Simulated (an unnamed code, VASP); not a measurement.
# Al2As3: VASP beside the unnamed code

```
CELL_PARAMETERS angstrom
3.68305 0.00000 0.00000
-1.84153 3.18962 0.00000
0.00000 0.00000 8.20807
ATOMIC_POSITIONS crystal
Al 0.33333 0.66667 0.18910
Al 0.66667 0.33333 0.81090
As 0.00000 0.00000 0.00000
As 0.33333 0.66667 0.61264
As 0.66667 0.33333 0.38736
```

Alike in both runs: functional PBE; k mesh 12 × 12 × 6; occupations gaussian, width 0.1 eV; no spin polarisation.

The unnamed code relaxed the structure, and its values are those at the end. VASP's run is a single point on that final structure, the one shown.

|  | VASP | unnamed code |
| --- | --- | --- |
| version | VASP 6.6.1 | unnamed code |
| potentials or method | VASP PAW PBE potentials, release 64 (Al, As) | scalar-relativistic, plane waves, PAW |
| plane-wave cutoff (eV) | 520 | 420 |
| valence electrons in the cell | 21 | 51 |

The unnamed code gave:

```
gap on the k mesh at the Fermi level (eV) : none
pressure (GPa)                            : 0.0
```

Q: Estimate VASP's values.

A: gap on the k mesh at the Fermi level (eV): none; pressure (GPa): 0.1.

A gap of «none» marks a metal or a gap that the smearing closes. VASP's potentials hold 21 valence electrons a cell and the unnamed code's 51, so a difference there can come from the potentials and not from the codes.

Run times:

- unnamed code: 80 s of wall time on 1 thread of an Intel Xeon 6975P-C (Granite Rapids), started by `dft run input.yaml --threads 1 --pin off --max-ram 2560MiB --backend cpu --events-out ev --progress --plain --runs-dir out`.

Each time is that of a single run on a host shared with other jobs, which can slow it. The unnamed code's time covers its whole relaxation, of 8 steps. The unnamed code was a development build. These times show the scale of the cost.
